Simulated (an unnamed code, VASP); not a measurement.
# SnO2: VASP beside the unnamed code

```
CELL_PARAMETERS angstrom
3.23794 0.00000 0.00000
-1.61897 2.80414 0.00000
0.00000 0.00000 10.42247
ATOMIC_POSITIONS crystal
Sn 0.93502 0.00000 0.50000
Sn 0.06498 0.00000 0.00000
O 0.60087 0.33333 0.40185
O 0.73247 0.33333 0.09815
O 0.26753 0.66667 0.59815
O 0.39913 0.66667 0.90185
```

Change from the starting cell: mode 1 frozen in at -0.211 Å, equal normal strain along x, y and z +0.0083.

Alike in both runs: task single point; functional PBE; dispersion D3(BJ); k mesh 12 × 12 × 4; occupations gaussian, width 0.05 eV; no spin polarisation.

|  | VASP | unnamed code |
| --- | --- | --- |
| version | VASP 6.6.1 | unnamed code |
| potentials or method | VASP PAW PBE potentials, release 64 (Sn_d, O) | scalar-relativistic, plane waves, PAW |
| plane-wave cutoff (eV) | 520 | 520 |
| valence electrons in the cell | 52 | 52 |

```csv
,VASP,unnamed code,unnamed code less VASP
gap on the k mesh at the Fermi level (eV),1.93,1.96,+0.023
least direct gap on the mesh (eV),2.26,2.28,+0.016
pressure (GPa),-2.7,-3.2,-0.53
"traceless stress, the component that is largest in VASP (GPa)",0.80,1.12,+0.324
rms of the force components (eV/Å),0.094,0.119,+0.0253
```

Atom by atom the forces differ by 0.026 eV/Å (rms over components).

Cost of the runs:

|  | VASP | unnamed code |
| --- | --- | --- |
| wall time | not given | 44 s |
| run on | 1 core | 2 threads |
| processor | Intel Xeon Platinum 8375C (Ice Lake) | Arm Neoverse N1 |
| launch command | `mpirun -np 1 vasp_std > vasp.out` | `dft run input.yaml --threads 2 --pin off --max-ram 4096MiB --backend cpu --events-out ev --progress --plain --runs-dir out` |

Each time is that of a single run on a shared host, so it is rough. A run may also have computed things that aren't shown. The unnamed code was a development build.
